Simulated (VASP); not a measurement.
Here is a VASP 6.6.1 calculation.

The input POSCAR:

```
Zn
1.0
   -1.5346452376      1.5346452376      1.5346452376
    1.5346452376     -1.5346452376      1.5346452376
    1.5346452376      1.5346452376     -1.5346452376
Zn
1
Direct
    0.0000000000      0.0000000000      0.0000000000
```

The input INCAR.step1:

```
SYSTEM = Zn
PREC     = Accurate       ! precision mode
ENCUT    = 550            ! plane-wave cutoff, eV
ISMEAR   = 0              ! smearing method
SIGMA    = 0.05           ! smearing width, eV
LREAL    = .False.        ! projectors in reciprocal space
LASPH    = .True.         ! aspherical terms in the spheres
NELM     = 120            ! most SCF steps
NBANDS   = 12             ! bands
GGA      = PE             ! functional
ALGO     = Normal         ! electronic algorithm
EDIFF    = 1E-5           ! SCF threshold, eV
LWAVE    = .True.         ! write WAVECAR
LCHARG   = .False.        ! write CHGCAR
GGA_COMPAT= .False.
```

INCAR.step2

```
SYSTEM = Zn
PREC     = Accurate       ! precision mode
ENCUT    = 550            ! plane-wave cutoff, eV
EDIFF    = 1E-6           ! SCF threshold, eV
ISMEAR   = 0              ! smearing method
SIGMA    = 0.05           ! smearing width, eV
LREAL    = .False.        ! projectors in reciprocal space
LASPH    = .True.         ! aspherical terms in the spheres
NELM     = 120            ! most SCF steps
ALGO     = Normal         ! electronic algorithm
ISIF     = 2              ! what is computed and relaxed
LWAVE    = .False.        ! write WAVECAR
LCHARG   = .False.        ! write CHGCAR
METAGGA  = R2SCAN         ! meta-GGA
LMIXTAU  = .True.       
NBANDS   = 12             ! bands
ISTART   = 1            
GGA_COMPAT= .False.
```

KPOINTS

```
Automatic mesh
0
Gamma
  18 18 18
  0 0 0
```

Potentials or basis: VASP PAW PBE potentials, release 64 (Zn).

The run is started by

```bash
$ cat potpaw_PBE.64/Zn/POTCAR > POTCAR
$ cp INCAR.step1 INCAR
$ mpirun -np 1 vasp_std > vasp.out
$ cp INCAR.step2 INCAR
$ mpirun -np 1 vasp_std > vasp.out
```

(1) What does it give for the band gap on the k mesh?

(2) Predict the pressure.

## Answers

(1) zero (bands 6 and 7 overlap by 5.40 eV).

(2) 0.4 GPa.

Caveat: the PAW data sets were made with another functional, which shifts forces and pressure a little.

Timing: the r2SCAN single point behind this took 82 s of wall time on one MPI rank of AMD EPYC 7R43 (Zen 3). The host was shared with other jobs, which can slow a run.
